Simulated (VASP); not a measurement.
# AcSb in VASP: further runs

The runs below take AcSb through single point, with PBEsol.

All numbers are computed with VASP 6.6.1; they aren't measurements. Logs are shortened: lines on timing, memory, paths and dates and some standing lists are left out, and cuts for length are marked.

### 1 The cell of the first run

It takes space group Pm-3m (No. 221, cubic). The conventional cell has a = 4.058 Å, b = 4.058 Å, c = 4.058 Å, α = 90.00°, β = 90.00°, γ = 90.00°. Ac (site symmetry m-3m) has 8 Sb at 3.51 Å and 6 Ac at 4.06 Å within 4.6 Å. Sb (site symmetry m-3m) has 8 Ac at 3.51 Å and 6 Sb at 4.06 Å within 4.6 Å.

### 2 Single point, PBEsol (33.42 Å³/atom)

INCAR reads:

```
SYSTEM = AcSb
ALGO = Normal
EDIFF = 1E-6
ENCUT = 500
GGA = PS
GGA_COMPAT = .False.
ISIF = 2
ISMEAR = 0
LASPH = .True.
LCHARG = .True.
LELF = .True.
LMAXMIX = 6
LREAL = .False.
LVHAR = .True.
LWAVE = .False.
NBANDS = 15
NELM = 200
PREC = Accurate
SIGMA = 0.05
```

KPOINTS reads:

```
k-points
0
Gamma
  8 8 8
  0 0 0
```

POSCAR reads:

```
AcSb
1.0
    4.0584851722      0.0000000000      0.0000000000
    0.0000000000      4.0584851722      0.0000000000
    0.0000000000      0.0000000000      4.0584851722
Ac Sb
1 1
Direct
    0.0000000000      0.0000000000      0.0000000000
    0.5000000000      0.5000000000      0.5000000000
```

Potentials or basis: VASP PAW PBE potentials, release 64 (Ac, Sb).

Run with:

```bash
> cat potpaw_PBE.64/Ac/POTCAR potpaw_PBE.64/Sb/POTCAR > POTCAR
> mpirun -np 1 vasp_std > vasp.out
```

OUTCAR:

```text
SYSTEM = AcSb
   EDIFF = 1E-6
   ENCUT = 500
   GGA = PS
   ISIF = 2
   ISMEAR = 0
   LASPH = .True.
   LREAL = .False.
   NELM = 200
   PREC = Accurate

 ion  position               nearest neighbor table
   1  0.000  0.000  0.000-   2 3.51   2 3.51   2 3.51   2 3.51   2 3.51   2 3.51   2 3.51   2 3.51

   2  0.500  0.500  0.500-   1 3.51   1 3.51   1 3.51   1 3.51   1 3.51   1 3.51   1 3.51   1 3.51

  LATTYP: Found a simple cubic cell.
 ALAT       =     4.0584851722

  Lattice vectors:

 A1 = (   4.0584851722,   0.0000000000,   0.0000000000)
 A2 = (   0.0000000000,   4.0584851722,   0.0000000000)
 A3 = (   0.0000000000,   0.0000000000,   4.0584851722)

Analysis of symmetry for initial positions (statically):
=====================================================================
 Subroutine PRICEL returns:
 Original cell was already a primitive cell.

 Routine SETGRP: Setting up the symmetry group for a
 simple cubic supercell.

 Subroutine GETGRP returns: Found 48 space group operations
 (whereof 48 operations were pure point group operations)
 out of a pool of 48 trial point group operations.

The static configuration has the point symmetry O_h .

Analysis of symmetry for dynamics (positions and initial velocities):
=====================================================================
 Subroutine PRICEL returns:
 Original cell was already a primitive cell.

 Routine SETGRP: Setting up the symmetry group for a
 simple cubic supercell.

 Subroutine GETGRP returns: Found 48 space group operations
 (whereof 48 operations were pure point group operations)
 out of a pool of 48 trial point group operations.

The dynamic configuration has the point symmetry O_h .

 Subroutine INISYM returns: Found 48 space group operations
 (whereof 48 operations are pure point group operations),
 and found     1 'primitive' translations

----------------------------------------------------------------------------------------

                                     Primitive cell

  volume of cell :      66.8485

  direct lattice vectors                    reciprocal lattice vectors
     4.058485172  0.000000000  0.000000000     0.246397352  0.000000000  0.000000000
     0.000000000  4.058485172  0.000000000     0.000000000  0.246397352  0.000000000
     0.000000000  0.000000000  4.058485172     0.000000000  0.000000000  0.246397352

  length of vectors
     4.058485172  4.058485172  4.058485172     0.246397352  0.246397352  0.246397352

  position of ions in fractional coordinates (direct lattice)
     0.000000000  0.000000000  0.000000000
     0.500000000  0.500000000  0.500000000

  ion indices of the primitive-cell ions
   primitive index   ion index
                 1           1
                 2           2

----------------------------------------------------------------------------------------

 KPOINTS: k-points

Automatic generation of k-mesh.
 Grid dimensions read from file:
 generate k-points for:    8    8    8

 Generating k-lattice:

  Cartesian coordinates                     Fractional coordinates (reciprocal lattice)
     0.030799669  0.000000000  0.000000000     0.125000000  0.000000000  0.000000000
     0.000000000  0.030799669  0.000000000     0.000000000  0.125000000  0.000000000
     0.000000000  0.000000000  0.030799669     0.000000000  0.000000000  0.125000000

  Length of vectors
     0.030799669  0.030799669  0.030799669

  Shift w.r.t. Gamma in fractional coordinates (k-lattice)
     0.000000000  0.000000000  0.000000000

 Subroutine IBZKPT returns following result:
 ===========================================

 Found     35 irreducible k-points:

 Following reciprocal coordinates:
            Coordinates               Weight
  0.000000  0.000000  0.000000      1.000000
  0.125000  0.000000  0.000000      6.000000
  0.250000  0.000000  0.000000      6.000000
  0.375000  0.000000  0.000000      6.000000
  0.500000  0.000000  0.000000      3.000000
  0.125000  0.125000  0.000000     12.000000
[... 16 lines left out ...]
  0.375000  0.375000  0.125000     24.000000
  0.500000  0.375000  0.125000     24.000000
 [... further k-points ...]
   k-points           NKPTS =     35   k-points in BZ     NKDIM =     35   number of bands    NBANDS=     15
   number of dos      NEDOS =    301   number of ions     NIONS =      2
   total plane-waves  NPLWV =  27000
   dimension x,y,z NGX =    30 NGY =   30 NGZ =   30
   dimension x,y,z NGXF=    60 NGYF=   60 NGZF=   60
   ions per type =               1   1
   NGX,Y,Z   is equivalent  to a cutoff of  12.29, 12.29, 12.29 a.u.
   NGXF,Y,Z  is equivalent  to a cutoff of  24.58, 24.58, 24.58 a.u.
 SYSTEM =  AcSb
   PREC   = accura    normal or accurate (medium, high low for compatibility)
   ISTART =      0    job   : 0-new  1-cont  2-samecut
   ICHARG =      2    charge: 1-file 2-atom 10-const
   ISPIN  =      1    spin polarized calculation?
   LNONCOLLINEAR =      F non collinear calculations
   LSORBIT =      F    spin-orbit coupling
   LASPH  =      T    aspherical Exc in radial PAW
   ENCUT  =  500.0 eV  36.75 Ry    6.06 a.u.   7.40  7.40  7.40*2*pi/ulx,y,z
   NELM   =    200;   NELMIN=  2; NELMDL= -5     # of ELM steps
   EDIFF  = 0.1E-05   stopping-criterion for ELM
   LREAL  =      F    real-space projection
   EDIFFG = 0.1E-04   stopping-criterion for IOM
   NSW    =      0    number of steps for IOM
   IBRION =     -1    ionic relax: 0-MD 1-quasi-New 2-CG
   NFREE  =      0    steps in history (QN), initial steepest desc. (CG)
   ISIF   =      2    stress and relaxation
   ISYM   =      2    0-nonsym 1-usesym 2-fastsym
   POTIM  = 0.5000    time-step for ionic-motion
   TEBEG  =    0.0;   TEEND  =   0.0 temperature during run
   PSTRESS=    0.0 pullay stress
   NELECT =      16.0000    total number of electrons
   NUPDOWN=      -1.0000    fix difference up-down
   EMIN   =  10.00;   EMAX   =-10.00  energy-range for DOS
[... 5 lines left out ...]
     AMIX     =   0.40;   BMIX     =  1.00
     AMIX_MAG =   1.60;   BMIX_MAG =  1.00
  volume/ion in A,a.u.               =      33.42       225.56
  Fermi-wavevector in a.u.,A,eV,Ry     =   1.016446  1.920804 14.057021  1.033162
  Thomas-Fermi vector in A             =   2.149790
   LORBIT       =      0    0 simple, 1 ext, 2 COOP (PROOUT), +10 PAW based schemes
   GGA     = PS    functional components
   LHFCALC =     F    Hartree Fock is set to
   AEXX    =    0.0000 exact exchange contribution
   IVDW    =     0    specifies the selected vdW correction
   LEPSILON=     F    determine dielectric tensor
   LRPA    =     F    only Hartree local field effects (RPA)
 non-spin polarized calculation
 Gauss-broadening in eV      SIGMA  =   0.05
  energy-cutoff  :      500.00
  volume of cell :       66.85
 maximum number of plane-waves:      1743
 NGX is ok and might be reduce to    30
   NGX = 15   NGY = 15   NGZ = 15

 number of electron      16.0000000 magnetization

 Free energy of the ion-electron system (eV)
  ---------------------------------------------------
  ext. energy  EPLUGINS =         0.00000000
  ---------------------------------------------------
  free energy    TOTEN  =       -11.02324747 eV

  energy without entropy =      -11.02179047  energy(sigma->0) =      -11.02251897

 E-fermi :   7.2689     XC(G=0): -10.0769

 val. band max:        7.2544524326   @ k =   0.1250   0.1250   0.0000
 cond. band min:       7.2755869257   @ k =   0.5000   0.3750   0.0000
 fundamental gap:      0.0211344932
 Fermi energy:         7.2689347646

 k-point     1 :       0.0000    0.0000    0.0000
  band No.  band energies     occupation
      1     -28.2117      2.00000
      2      -7.7274      2.00000
      3      -7.7274      2.00000
      4      -7.7274      2.00000
      5      -2.4515      2.00000
      6       6.5755      2.00000
      7       6.5755      2.00000
      8       7.5245      0.00000
      9       7.5245      0.00000
     10       7.5245      0.00000
     11       9.8154      0.00000
     12      11.5149      0.00000
     13      11.5149      0.00000
     14      11.5162      0.00000
     15      11.7403      0.00000

 k-point     2 :       0.1250    0.0000    0.0000
  band No.  band energies     occupation
      1     -28.2079      2.00000
      2      -7.8585      2.00000
      3      -7.7153      2.00000
      4      -7.7153      2.00000
      5      -2.2529      2.00000
      6       5.9461      2.00000
      7       6.6620      2.00000
      8       7.3540      0.01614
      9       7.3540      0.01614
     10       7.5943      0.00000
     11      10.7390      0.00000
     12      11.2417      0.00000
     13      11.2417      0.00000
     14      11.4789      0.00000
     15      11.5553      0.00000

 k-point     3 :       0.2500    0.0000    0.0000
  band No.  band energies     occupation
      1     -28.1986      2.00000
      2      -8.1483      2.00000
      3      -7.6857      2.00000
      4      -7.6857      2.00000
      5      -1.7526      2.00000
      6       4.5556      2.00000
      7       6.9018      2.00000
      8       6.9695      2.00000
      9       6.9695      2.00000
     10       8.5952      0.00000
     11      10.8525      0.00000
     12      11.2433      0.00000
     13      11.2433      0.00000
     14      11.6695      0.00000
     15      12.0750      0.00000

 k-point     4 :       0.3750    0.0000    0.0000
  band No.  band energies     occupation
      1     -28.1893      2.00000
      2      -8.4087      2.00000
      3      -7.6558      2.00000
      4      -7.6558      2.00000
      5      -1.1711      2.00000
      6       3.3660      2.00000
      7       6.6202      2.00000
      8       6.6202      2.00000
      9       7.2114      1.89621
     10      10.1157      0.00000
     11      10.1984      0.00000
     12      11.4664      0.00000
     13      11.4664      0.00000
     14      11.8320      0.00000
     15      12.3354      0.00000
[... 307 lines left out ...]
 k-point    22 :       0.5000    0.2500    0.1250
  band No.  band energies     occupation
      1     -28.1690      2.00000
      2      -8.3865      2.00000
      3      -7.9777      2.00000
      4      -7.7121      2.00000
      5      -1.0386      2.00000
      6       3.9777      2.00000
      7       5.2950      2.00000
      8       7.0270      2.00000
      9       8.0214      0.00000
     10       9.2130      0.00000
     11       9.9574      0.00000
     12      11.3110      0.00000
     13      11.3836      0.00000
     14      11.7433      0.00000
     15      12.2940      0.00000

 k-point    23 :       0.3750    0.3750    0.1250
  band No.  band energies     occupation
      1     -28.1637      2.00000
      2      -8.2455      2.00000
      3      -8.2082      2.00000
      4      -7.6983      2.00000
      5      -1.1266      2.00000
      6       4.5390      2.00000
      7       5.1842      2.00000
      8       6.6381      2.00000
      9       7.9200      0.00000
     10       9.7121      0.00000
     11       9.7438      0.00000
     12      10.7369      0.00000
     13      11.1020      0.00000
     14      11.9364      0.00000
     15      12.4305      0.00000

 k-point    24 :       0.5000    0.3750    0.1250
  band No.  band energies     occupation
      1     -28.1600      2.00000
      2      -8.3165      2.00000
      3      -8.1990      2.00000
      4      -7.6871      2.00000
      5      -1.1341      2.00000
      6       4.6681      2.00000
      7       5.0688      2.00000
      8       6.9088      2.00000
      9       7.4728      0.00000
     10       9.6599      0.00000
     11       9.6874      0.00000
     12      11.1887      0.00000
     13      11.2933      0.00000
     14      11.6441      0.00000
     15      12.4209      0.00000

 [... further k-points ...]

------------------------ aborting loop because EDIFF is reached ----------------------------------------

  FORCE on cell =-STRESS in cart. coord.  units (eV):
  Direction    XX          YY          ZZ          XY          YZ          ZX
  --------------------------------------------------------------------------------------
  -------------------------------------------------------------------------------------
  Total       -0.4230946     -0.4230946     -0.4230946      0.0000000      0.0000000      0.0000000
  in kB      -10.1404263    -10.1404263    -10.1404263      0.0000000      0.0000000      0.0000000
  external PRESSURE =     -10.1404263 kB  Pullay stress =       0.0000000 kB

 VOLUME and BASIS-vectors are now :
 -----------------------------------------------------------------------------
  energy-cutoff  :      500.00
  volume of cell :       66.85
      direct lattice vectors                 reciprocal lattice vectors
     4.058485172  0.000000000  0.000000000     0.246397352  0.000000000  0.000000000
     0.000000000  4.058485172  0.000000000     0.000000000  0.246397352  0.000000000
     0.000000000  0.000000000  4.058485172     0.000000000  0.000000000  0.246397352

 POSITION                                       TOTAL-FORCE (eV/Angst)
 -----------------------------------------------------------------------------------
      0.00000      0.00000      0.00000         0.000000      0.000000      0.000000
      2.02924      2.02924      2.02924         0.000000      0.000000      0.000000
 -----------------------------------------------------------------------------------
    total drift:                                0.000000     -0.000000     -0.000000

  FREE ENERGIE OF THE ION-ELECTRON SYSTEM (eV)
  ---------------------------------------------------
  free  energy   TOTEN  =       -11.0232474726 eV

  energy  without entropy=      -11.0217904692  energy(sigma->0) =      -11.02251897
```

Run time: 15 s. Hardware: 1 thread of Intel Xeon Platinum 8559C (Emerald Rapids), shared host; peak memory 0.2 GiB.

What came out:

```
Free energy            : -11.0232 eV
Pressure               : -1.0 GPa
Band gap on the k mesh : zero (bands 8 and 9 overlap by 0.55 eV)
```

Levels at points of the mesh, in eV from the Fermi level:
| k point | band 5 | band 6 | band 7 | band 8 | band 9 | band 10 | band 11 | band 12 |
| --- | --- | --- | --- | --- | --- | --- | --- | --- |
| (0.00, 0.00, 0.00) | -9.72 | -0.69 | -0.69 | 0.26 | 0.26 | 0.26 | 2.55 | 4.25 |
| (0.50, 0.00, 0.00) | -8.14 | -4.41 | -0.78 | -0.78 | 0.11 | 2.63 | 3.95 | 4.34 |
| (0.50, 0.50, 0.00) | -8.55 | -1.90 | -1.90 | -0.61 | 0.62 | 2.10 | 2.10 | 2.59 |
| (0.50, 0.50, 0.50) | -7.66 | -3.57 | -3.57 | -3.57 | 3.96 | 3.96 | 3.96 | 5.57 |

Caveat: the PAW data sets were made with another functional, which shifts forces and pressure a little; spin-orbit coupling is left out, which moves the levels of the heavy elements.

### 3 Single point, PBEsol (34.08 Å³/atom)

This run uses another cell than the first one, of 34.08 Å³/atom.

INCAR reads:

```
ALGO = Normal
EDIFF = 1E-6
ENCUT = 500
GGA = PS
GGA_COMPAT = False
ISIF = 2
ISMEAR = 0
LASPH = True
LCHARG = False
LMAXMIX = 6
LREAL = False
LWAVE = False
NBANDS = 15
NELM = 200
PREC = Accurate
SIGMA = 0.05
```

KPOINTS reads:

```
k-points
0
Gamma
  8 8 8
```

POSCAR reads:

```
AcSb
1.0
    4.0848397105      0.0000000000      0.0000000000
    0.0000000000      4.0848397105      0.0000000000
    0.0000000000      0.0000000000      4.0848397105
Ac Sb
1 1
Direct
    0.0000000000      0.0000000000      0.0000000000
    0.5000000000      0.5000000000      0.5000000000
```

Potentials or basis: VASP PAW PBE potentials, release 64 (Ac, Sb).

Run with:

```bash
> cat potpaw_PBE.64/Ac/POTCAR potpaw_PBE.64/Sb/POTCAR > POTCAR
> mpirun -np 1 vasp_std > vasp.out
```

It took 17 s on 1 thread of Intel Xeon Platinum 8559C (Emerald Rapids), shared host; peak memory 0.2 GiB.

Results (log left out):

```
Free energy            : -11.0110 eV
Pressure               : -2.0 GPa
Band gap on the k mesh : zero (bands 8 and 9 overlap by 0.53 eV)
```

Levels at points of the mesh, in eV from the Fermi level:
```
           k point  band 6  band 7  band 8  band 9  band 10  band 11
(0.00, 0.00, 0.00)   -0.65   -0.65    0.24    0.24     0.24     2.38
(0.50, 0.00, 0.00)   -4.34   -0.76   -0.76    0.13     2.66     3.91
(0.50, 0.50, 0.00)   -1.90   -1.90   -0.60    0.62     2.09     2.09
(0.50, 0.50, 0.50)   -3.49   -3.49   -3.49    3.89     3.89     3.89
```

Caveat: the PAW data sets were made with another functional, which shifts forces and pressure a little; spin-orbit coupling is left out, which moves the levels of the heavy elements.

### 4 Single point, PBEsol (atom 2 (Sb) moved 0.12 Å along x)

INCAR reads:

```
SYSTEM = AcSb
ALGO = Normal
EDIFF = 1E-6
ENCUT = 500
GGA = PS
GGA_COMPAT = .False.
ISIF = 2
ISMEAR = 0
LASPH = .True.
LCHARG = .False.
LMAXMIX = 6
LREAL = .False.
LWAVE = .False.
NBANDS = 15
NELM = 200
PREC = Accurate
SIGMA = 0.05
```

KPOINTS reads:

```
k-points
0
Gamma
  8 8 8
  0 0 0
```

POSCAR reads:

```
AcSb
1.0
    4.0317838388      0.0000000000      0.0000000000
    0.0000000000      4.0317838388      0.0000000000
    0.0000000000      0.0000000000      4.0317838388
Ac Sb
1 1
Direct
    0.0000000000      0.0000000000      0.0000000000
    0.5297635004      0.5000000000      0.5000000000
```

Run with:

```bash
> cat potpaw_PBE.64/Ac/POTCAR potpaw_PBE.64/Sb/POTCAR > POTCAR
> mpirun -np 1 vasp_std > vasp.out
```

It took 32 s on 1 thread of Intel Xeon Platinum 8559C (Emerald Rapids), shared host; peak memory 0.25 GiB.

The run converged. Its results:

| Quantity | Value |
| --- | --- |
| Free energy | -11.0147 eV |
| Pressure | 0.3 GPa |
| Largest force | 0.225 eV/Å |
| Band gap on the k mesh | zero (bands 8 and 9 overlap by 0.57 eV) |

Forces on the atoms (eV/Å):
```
Ac   0.225  0.000  0.000
Sb  -0.225  0.000  0.000
```

Stress tensor (GPa, compression positive):
```
-0.06  0.00  0.00
 0.00  0.47  0.00
 0.00  0.00  0.47
```

Levels at points of the mesh, in eV from the Fermi level:
| k point | band 6 | band 7 | band 8 | band 9 | band 10 | band 11 |
| --- | --- | --- | --- | --- | --- | --- |
| (0.00, 0.00, 0.00) | -0.86 | -0.75 | 0.26 | 0.26 | 0.40 | 2.70 |
| (0.50, 0.00, 0.00) | -4.47 | -0.81 | -0.81 | 0.06 | 2.61 | 3.97 |
| (0.00, 0.50, 0.00) | -4.48 | -0.84 | -0.80 | 0.06 | 2.57 | 3.96 |
| (0.50, 0.50, 0.00) | -1.96 | -1.93 | -0.59 | 0.55 | 2.11 | 2.17 |
| (0.00, 0.50, 0.50) | -1.92 | -1.92 | -0.63 | 0.61 | 2.12 | 2.12 |
| (0.50, 0.50, 0.50) | -3.65 | -3.65 | -3.65 | 4.01 | 4.01 | 4.03 |

Caveat: the cell differs from its parent crystal (atom 2 (Sb) moved 0.12 Å along x); the PAW data sets were made with another functional, which shifts forces and pressure a little; spin-orbit coupling is left out, which moves the levels of the heavy elements.

(Continued in part 2 of 2.)

The gap in the log of VASP goes by the Fermi energy; the results here count the filled bands.